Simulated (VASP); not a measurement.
Set up this calculation in VASP 6.6.1, as the native input.

- Task: single point
- Functional: PBE
- Potentials or basis: VASP PAW PBE potentials, release 64 (Ru_sv, C, N, O)
- Cutoff: 700 eV
- k mesh: 6 × 6 × 6
- Occupations: gaussian, width 0.1 eV
- Spin: collinear spin, ferromagnetic start
- Starting moments: [1.0, 0.0, 0.0, 0.0] μB
- Dipole correction: no
- Further INCAR settings: ALGO = Normal; EDIFF = 1e-06; NBANDS = 28

The structure of RuCNO lies in POSCAR:

```
RuCNO
1.0
    2.5345426206     -2.6647022088      0.0000000000
    2.5345426206      2.6647022088      0.0000000000
    0.0000000000      0.0000000000      3.7854428632
Ru C N O
1 1 1 1
Direct
    0.0000000000      0.0000000000      0.0000000000
    0.5000000000      0.5000000000      0.0000000000
    0.0000000000      0.0000000000      0.5000000000
    0.5000000000      0.5000000000      0.5000000000
```

This cell differs from its parent crystal: Ag replaced by Ru, lengths x 1.002, strained.

The input as run:

INCAR

```
PREC     = Accurate       # precision mode
ENCUT    = 700            # plane-wave cutoff, eV
EDIFF    = 1E-6           # SCF threshold, eV
ISMEAR   = 0              # smearing method
SIGMA    = 0.1            # smearing width, eV
LREAL    = F              # projectors in reciprocal space
LASPH    = T              # aspherical terms in the spheres
NELM     = 200            # most SCF steps
ALGO     = Normal         # electronic algorithm
ISIF     = 2              # what is computed and relaxed
LWAVE    = F              # write WAVECAR
LCHARG   = F              # write CHGCAR
ISPIN    = 2              # spin polarisation
MAGMOM   = 1 0 0 0        # initial moments
LORBIT   = 11             # projections on sites
LMAXMIX  = 4              # l up to which the mixer works
GGA      = PE             # functional
NBANDS   = 28             # bands
GGA_COMPAT= F
```

KPOINTS

```
regular mesh
0
Gamma
  6 6 6
```

Potentials or basis: VASP PAW PBE potentials, release 64 (Ru_sv, C, N, O).

Command:

```bash
$ cat potpaw_PBE.64/Ru_sv/POTCAR potpaw_PBE.64/C/POTCAR potpaw_PBE.64/N/POTCAR potpaw_PBE.64/O/POTCAR > POTCAR
$ mpirun -np 1 vasp_std > vasp.out
```

Results of the run:

```
Pressure                                              : -27.3 GPa
Net moment                                            : 0.00 μB per cell
Valence electrons inside the program's atomic spheres : Ru 13.45; C 1.98; N 3.51; O 4.73
```

Caveat: the cell differs from its parent crystal (Ag replaced by Ru, lengths x 1.002, strained); the stress differs along the axes, from -43 to -18 GPa.

Wall time 3.5 min on 1 thread of Intel(R) Xeon(R) Platinum 8488C (Sapphire Rapids) (shared host), peak memory 0.34 GiB.
